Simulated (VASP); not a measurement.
# CdSb2C (P3m1) in VASP: settings compared

CdSb2C is run at these levels: PBE, r2SCAN; tasks: single point, relaxation of cell and atoms.

Everything below comes from runs of VASP 6.6.1. Logs are shortened: lines on timing, memory, paths and dates and some standing lists are left out, and cuts for length are marked.

### Step 1. The cell of the first run

The structure is trigonal, space group P3m1 (No. 156). Conventional cell: a = 3.929 Å, b = 3.929 Å, c = 7.391 Å, α = 90.00°, β = 90.00°, γ = 120.00°. Within 3.7 Å of Cd (site symmetry 3m) lie 4 Sb at 2.82 to 2.85 Å. Within 2.9 Å of C (site symmetry 3m) lie 4 Sb at 2.20 to 2.36 Å. Sb (site symmetry 3m) has 3 C at 2.36 Å and 1 Cd at 2.82 Å within 3.1 Å. Within 2.9 Å of Sb (site symmetry 3m) lie 1 C at 2.20 Å and 3 Cd at 2.85 Å.

### Step 2. Single point, PBE

File INCAR:

```
SYSTEM = CdSb2C
PREC     = Accurate       ! precision mode
ENCUT    = 520            ! plane-wave cutoff, eV
EDIFF    = 1E-7           ! SCF threshold, eV
ISMEAR   = -1             ! smearing method
SIGMA    = 0.02           ! smearing width, eV
LREAL    = .False.        ! projectors in reciprocal space
LASPH    = .True.         ! aspherical terms in the spheres
NELM     = 100            ! most SCF steps
ALGO     = Normal         ! electronic algorithm
ISIF     = 2              ! what is computed and relaxed
LWAVE    = .False.        ! write WAVECAR
LCHARG   = .False.        ! write CHGCAR
GGA      = PE             ! functional
NBANDS   = 21             ! bands
```

File KPOINTS:

```
regular mesh
0
Gamma
  6 6 4
  0 0 0
```

File POSCAR:

```
CdSb2C
1.0
    3.9292352890      0.0000000000      0.0000000000
   -1.9646176445      3.4028175777      0.0000000000
    0.0000000000      0.0000000000      7.3911061018
Cd C Sb
1 1 2
Direct
    0.3333333333      0.6666666667      0.0329011935
    0.6666666667      0.3333333333      0.5020969809
    0.3333333333      0.6666666667      0.4147488274
    0.6666666667      0.3333333333      0.8002529982
```

Potentials or basis: VASP PAW PBE potentials, release 64 (Cd, C, Sb).

Command:

```bash
> cat potpaw_PBE.64/Cd/POTCAR potpaw_PBE.64/C/POTCAR potpaw_PBE.64/Sb/POTCAR > POTCAR
> mpirun -np 1 vasp_std > vasp.out
```

OUTCAR:

```text
SYSTEM = CdSb2C
   PREC = Accurate
   ENCUT = 520
   EDIFF = 1E-7
   ISMEAR = -1
   LREAL = .False.
   LASPH = .True.
   NELM = 100
   ISIF = 2
   GGA = PE

 ion  position               nearest neighbor table
   1  0.333  0.667  0.033-   3 2.82   4 2.85   4 2.85   4 2.85
   2  0.667  0.333  0.502-   4 2.20   3 2.36   3 2.36   3 2.36
   3  0.333  0.667  0.415-   2 2.36   2 2.36   2 2.36   1 2.82   4 3.64   4 3.64   4 3.64
   4  0.667  0.333  0.800-   2 2.20   1 2.85   1 2.85   1 2.85   3 3.64   3 3.64   3 3.64

  LATTYP: Found a hexagonal cell.
 ALAT       =     3.9292352890
 C/A-ratio  =     1.8810545967

  Lattice vectors:

 A1 = (   3.9292352890,   0.0000000000,   0.0000000000)
 A2 = (  -1.9646176445,   3.4028175777,   0.0000000000)
 A3 = (   0.0000000000,   0.0000000000,   7.3911061018)

Analysis of symmetry for initial positions (statically):
=====================================================================
 Subroutine PRICEL returns:
 Original cell was already a primitive cell.

 Routine SETGRP: Setting up the symmetry group for a
 hexagonal supercell.

 Subroutine GETGRP returns: Found  6 space group operations
 (whereof  6 operations were pure point group operations)
 out of a pool of 24 trial point group operations.

The static configuration has the point symmetry C_3v.

Analysis of symmetry for dynamics (positions and initial velocities):
=====================================================================
 Subroutine PRICEL returns:
 Original cell was already a primitive cell.

 Routine SETGRP: Setting up the symmetry group for a
 hexagonal supercell.

 Subroutine GETGRP returns: Found  6 space group operations
 (whereof  6 operations were pure point group operations)
 out of a pool of 24 trial point group operations.

The dynamic configuration has the point symmetry C_3v.

 Subroutine INISYM returns: Found  6 space group operations
 (whereof  6 operations are pure point group operations),
 and found     1 'primitive' translations

----------------------------------------------------------------------------------------

                                     Primitive cell

  volume of cell :      98.8226

  direct lattice vectors                    reciprocal lattice vectors
     3.929235289  0.000000000  0.000000000     0.254502448  0.146937057  0.000000000
    -1.964617645  3.402817578  0.000000000     0.000000000  0.293874114  0.000000000
     0.000000000  0.000000000  7.391106102     0.000000000  0.000000000  0.135297747

  length of vectors
     3.929235289  3.929235289  7.391106102     0.293874114  0.293874114  0.135297747

  position of ions in fractional coordinates (direct lattice)
     0.333333333  0.666666667  0.032901194
     0.666666667  0.333333333  0.502096981
     0.333333333  0.666666667  0.414748827
     0.666666667  0.333333333  0.800252998

  ion indices of the primitive-cell ions
   primitive index   ion index
                 1           1
                 2           2
                 3           3
                 4           4

----------------------------------------------------------------------------------------

 KPOINTS: regular mesh

Automatic generation of k-mesh.
 Grid dimensions read from file:
 generate k-points for:    6    6    4

 Generating k-lattice:

  Cartesian coordinates                     Fractional coordinates (reciprocal lattice)
     0.042417075  0.024489509  0.000000000     0.166666667  0.000000000  0.000000000
     0.000000000  0.048979019  0.000000000     0.000000000  0.166666667  0.000000000
     0.000000000  0.000000000  0.033824437     0.000000000  0.000000000  0.250000000

  Length of vectors
     0.048979019  0.048979019  0.033824437

  Shift w.r.t. Gamma in fractional coordinates (k-lattice)
     0.000000000  0.000000000  0.000000000

 Subroutine IBZKPT returns following result:
 ===========================================

 Found     24 irreducible k-points:

 Following reciprocal coordinates:
            Coordinates               Weight
  0.000000  0.000000  0.000000      1.000000
  0.166667  0.000000  0.000000      6.000000
  0.333333  0.000000  0.000000      6.000000
  0.500000  0.000000  0.000000      3.000000
  0.166667  0.166667  0.000000      6.000000
  0.333333  0.166667  0.000000     12.000000
[... 16 lines left out ...]
  0.333333  0.166667  0.500000     12.000000
  0.333333  0.333333  0.500000      2.000000
   k-points           NKPTS =     24   k-points in BZ     NKDIM =     24   number of bands    NBANDS=     21
   number of dos      NEDOS =    301   number of ions     NIONS =      4
   total plane-waves  NPLWV =  50400
   dimension x,y,z NGX =    30 NGY =   30 NGZ =   56
   dimension x,y,z NGXF=    60 NGYF=   60 NGZF=  112
   ions per type =               1   1   2
   NGX,Y,Z   is equivalent  to a cutoff of  12.69, 12.69, 12.60 a.u.
   NGXF,Y,Z  is equivalent  to a cutoff of  25.39, 25.39, 25.19 a.u.
 SYSTEM =  CdSb2C
   PREC   = accura    normal or accurate (medium, high low for compatibility)
   ISTART =      0    job   : 0-new  1-cont  2-samecut
   ICHARG =      2    charge: 1-file 2-atom 10-const
   ISPIN  =      1    spin polarized calculation?
   LNONCOLLINEAR =      F non collinear calculations
   LSORBIT =      F    spin-orbit coupling
   LASPH  =      T    aspherical Exc in radial PAW
   ENCUT  =  520.0 eV  38.22 Ry    6.18 a.u.   7.31  7.31 13.74*2*pi/ulx,y,z
   NELM   =    100;   NELMIN=  2; NELMDL= -5     # of ELM steps
   EDIFF  = 0.1E-06   stopping-criterion for ELM
   LREAL  =      F    real-space projection
   EDIFFG = 0.1E-05   stopping-criterion for IOM
   NSW    =      0    number of steps for IOM
   IBRION =     -1    ionic relax: 0-MD 1-quasi-New 2-CG
   NFREE  =      0    steps in history (QN), initial steepest desc. (CG)
   ISIF   =      2    stress and relaxation
   ISYM   =      2    0-nonsym 1-usesym 2-fastsym
   POTIM  = 0.5000    time-step for ionic-motion
   TEBEG  =    0.0;   TEEND  =   0.0 temperature during run
   PSTRESS=    0.0 pullay stress
   NELECT =      26.0000    total number of electrons
   NUPDOWN=      -1.0000    fix difference up-down
   EMIN   =  10.00;   EMAX   =-10.00  energy-range for DOS
   EFERMI =   0.00;   METHOD = LEGACY
   ISMEAR =    -1;   SIGMA  =   0.02  broadening in eV -4-tet -1-fermi 0-gaus
   EFERMI_NEDOS =   21; number of points for ismear=-14 and -15
   IALGO  =     38    algorithm
   IMIX   =      4    mixing-type and parameters
     AMIX     =   0.40;   BMIX     =  1.00
     AMIX_MAG =   1.60;   BMIX_MAG =  1.00
  volume/ion in A,a.u.               =      24.71       166.72
  Fermi-wavevector in a.u.,A,eV,Ry     =   1.049012  1.982346 14.972215  1.100427
  Thomas-Fermi vector in A             =   2.183957
   LORBIT       =      0    0 simple, 1 ext, 2 COOP (PROOUT), +10 PAW based schemes
   GGA     = PE    functional components
   LHFCALC =     F    Hartree Fock is set to
   AEXX    =    0.0000 exact exchange contribution
   IVDW    =     0    specifies the selected vdW correction
   LEPSILON=     F    determine dielectric tensor
   LRPA    =     F    only Hartree local field effects (RPA)
 non-spin polarized calculation
  energy-cutoff  :      520.00
  volume of cell :       98.82
 maximum number of plane-waves:      2685
 NGX is ok and might be reduce to    30
   NGX = 15   NGY = 15   NGZ = 27

 number of electron      25.9999995 magnetization

 Free energy of the ion-electron system (eV)
  ---------------------------------------------------
  ext. energy  EPLUGINS =         0.00000000
  ---------------------------------------------------
  free energy    TOTEN  =       -14.73198301 eV

  energy without entropy =      -14.73103998  energy(sigma->0) =      -14.73151149

 E-fermi :   5.3313     XC(G=0):  -9.5470

 val. band max:        5.2355127506   @ k =   0.1667   0.0000   0.0000
 cond. band min:       5.3622820200   @ k =   0.5000   0.0000   0.2500
 fundamental gap:      0.1267692694
 Fermi energy:         5.3313335326

 k-point     1 :       0.0000    0.0000    0.0000
  band No.  band energies     occupation
      1      -8.4305      2.00000
      2      -5.0767      2.00000
      3      -3.8652      2.00000
      4      -3.8262      2.00000
      5      -3.8262      2.00000
      6      -3.6937      2.00000
[... 13 lines left out ...]
     20      11.8757      0.00000
     21      11.8757      0.00000

 k-point     2 :       0.1667    0.0000    0.0000
  band No.  band energies     occupation
      1      -8.1575      2.00000
      2      -4.9412      2.00000
      3      -3.8810      2.00000
      4      -3.8003      2.00000
      5      -3.7748      2.00000
      6      -3.6848      2.00000
[... 13 lines left out ...]
     20      11.4377      0.00000
     21      11.9466      0.00000

 k-point     3 :       0.3333    0.0000    0.0000
  band No.  band energies     occupation
      1      -7.4207      2.00000
      2      -4.7572      2.00000
      3      -3.9853      2.00000
      4      -3.8001      2.00000
      5      -3.7856      2.00000
      6      -3.6269      2.00000
[... 13 lines left out ...]
     20      10.7151      0.00000
     21      12.0063      0.00000
[... 457 lines left out ...]
 k-point    23 :       0.3333    0.1667    0.5000
  band No.  band energies     occupation
      1      -6.8375      2.00000
      2      -4.7853      2.00000
      3      -4.1684      2.00000
      4      -3.8362      2.00000
      5      -3.7552      2.00000
      6      -3.6322      2.00000
[... 13 lines left out ...]
     20      10.9192      0.00000
     21      12.2681      0.00000

 k-point    24 :       0.3333    0.3333    0.5000
  band No.  band energies     occupation
      1      -6.4595      2.00000
      2      -4.7603      2.00000
      3      -4.3596      2.00000
      4      -3.8714      2.00000
      5      -3.6924      2.00000
      6      -3.6871      2.00000
[... 13 lines left out ...]
     20      11.8670      0.00000
     21      12.1775      0.00000

------------------------ aborting loop because EDIFF is reached ----------------------------------------

  FORCE on cell =-STRESS in cart. coord.  units (eV):
  Direction    XX          YY          ZZ          XY          YZ          ZX
  --------------------------------------------------------------------------------------
  -------------------------------------------------------------------------------------
  Total        0.0242456      0.0242456      0.1153771      0.0000000      0.0000000      0.0000000
  in kB        0.3930864      0.3930864      1.8705700      0.0000000      0.0000000      0.0000000
  external PRESSURE =       0.8855809 kB  Pullay stress =       0.0000000 kB

 VOLUME and BASIS-vectors are now :
 -----------------------------------------------------------------------------
  energy-cutoff  :      520.00
  volume of cell :       98.82
      direct lattice vectors                 reciprocal lattice vectors
     3.929235289  0.000000000  0.000000000     0.254502448  0.146937057  0.000000000
    -1.964617645  3.402817578  0.000000000     0.000000000  0.293874114  0.000000000
     0.000000000  0.000000000  7.391106102     0.000000000  0.000000000  0.135297747

 POSITION                                       TOTAL-FORCE (eV/Angst)
 -----------------------------------------------------------------------------------
     -0.00000      2.26855      0.24318        -0.000000     -0.000000     -0.001190
      1.96462      1.13427      3.71105        -0.000000      0.000000     -0.043871
     -0.00000      2.26855      3.06545         0.000000      0.000000      0.010484
      1.96462      1.13427      5.91475         0.000000     -0.000000      0.034576
 -----------------------------------------------------------------------------------
    total drift:                               -0.000000      0.000000      0.002073

  FREE ENERGIE OF THE ION-ELECTRON SYSTEM (eV)
  ---------------------------------------------------
  free  energy   TOTEN  =       -14.7319830099 eV

  energy  without entropy=      -14.7310399760  energy(sigma->0) =      -14.73151149
```

Run time: 24 s. Hardware: 1 thread of Intel Xeon 6975P-C (Granite Rapids), shared host; peak memory 0.24 GiB.

What came out:

* Free energy: -14.7320 eV
* Pressure: 0.1 GPa
* Largest force: 0.044 eV/Å
* Band gap on the k mesh: zero (bands 13 and 14 overlap by 1.55 eV)

Forces in eV/Å, atoms in the order of the input:
```
Cd   0.000  0.000 -0.001
C    0.000  0.000 -0.044
Sb   0.000  0.000  0.010
Sb   0.000  0.000  0.035
```

Stress tensor (GPa, compression positive):
```
0.04 0.00 0.00
0.00 0.04 0.00
0.00 0.00 0.19
```

Levels at points of the mesh, in eV from the Fermi level:
```csv
k point,band 11,band 12,band 13,band 14,band 15,band 16
"(0.00, 0.00, 0.00)",-2.80,-1.45,0.62,1.65,1.65,2.42
"(0.50, 0.00, 0.00)",-4.07,-2.99,-0.46,0.18,1.63,2.61
"(0.00, 0.00, 0.50)",-2.81,-1.89,1.38,1.38,1.98,2.73
"(0.50, 0.00, 0.50)",-3.75,-2.19,-0.61,-0.11,0.55,1.46
```

Caveat: spin-orbit coupling is left out, which moves the levels of the heavy elements.

(Part 1 of 3 ends here.)
